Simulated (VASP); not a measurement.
Wanted: the native input for a VASP 6.6.1 run.

| Item | Value |
| --- | --- |
| Task | single point |
| Functional | PBE |
| Potentials or basis | VASP PAW PBE potentials, release 64 (Y_sv, F) |
| Cutoff | 600 eV |
| k mesh | 3 × 3 × 3 |
| Occupations | gaussian, width 0.2 eV |
| Spin | no spin polarisation |
| Dipole correction | no |
| Further INCAR settings | ALGO = Normal; EDIFF = 1e-06; NBANDS = 42 |

The structure of Y4F3 lies in POSCAR:

```
Y4F3
1.0
    5.6806478186      0.0000000000      0.0000000000
   -2.8403239093      4.9195853209      0.0000000000
    0.0000000000      0.0000000000      5.0780600919
Y F
4 3
Direct
    0.0000000000      0.0000000000      0.2535137625
    0.0000000000      0.0000000000      0.7464862375
    0.3333333333      0.6666666667      0.5000000000
    0.6666666667      0.3333333333      0.5000000000
    0.0000000000      0.5000000000      0.0000000000
    0.5000000000      0.0000000000      0.0000000000
    0.5000000000      0.5000000000      0.0000000000
```

The cell was generated, and may not be a known phase.

One way to write it, as run:

INCAR

```
PREC = Accurate
ENCUT = 600
EDIFF = 1E-6
ISMEAR = 0
SIGMA = 0.2
LREAL = False
LASPH = True
NELM = 120
ALGO = Normal
ISIF = 2
LWAVE = False
LCHARG = False
GGA = PE
NBANDS = 42
GGA_COMPAT = False
```

KPOINTS

```
regular mesh
0
Gamma
  3 3 3
```

Potentials or basis: VASP PAW PBE potentials, release 64 (Y_sv, F).

Command:

```sh
$ cat potpaw_PBE.64/Y_sv/POTCAR potpaw_PBE.64/F/POTCAR > POTCAR
$ mpirun -np 1 vasp_std > vasp.out
```

It gave:

```
Pressure               : 0.0 GPa
Largest force          : 0.056 eV/Å
Band gap on the k mesh : zero (an odd number of electrons rules out a gap without spin polarisation)
```

Caveat: the k points lie up to 0.43 Å⁻¹ apart, too coarse for converged energies and pressures of a metal; an odd number of electrons without spin polarisation forces a metal; a magnetic or distorted state may lie lower.

Run time: 53 s on 1 thread of Intel(R) Xeon(R) Processor (Emerald Rapids), on a shared host, peak memory 0.31 GiB.
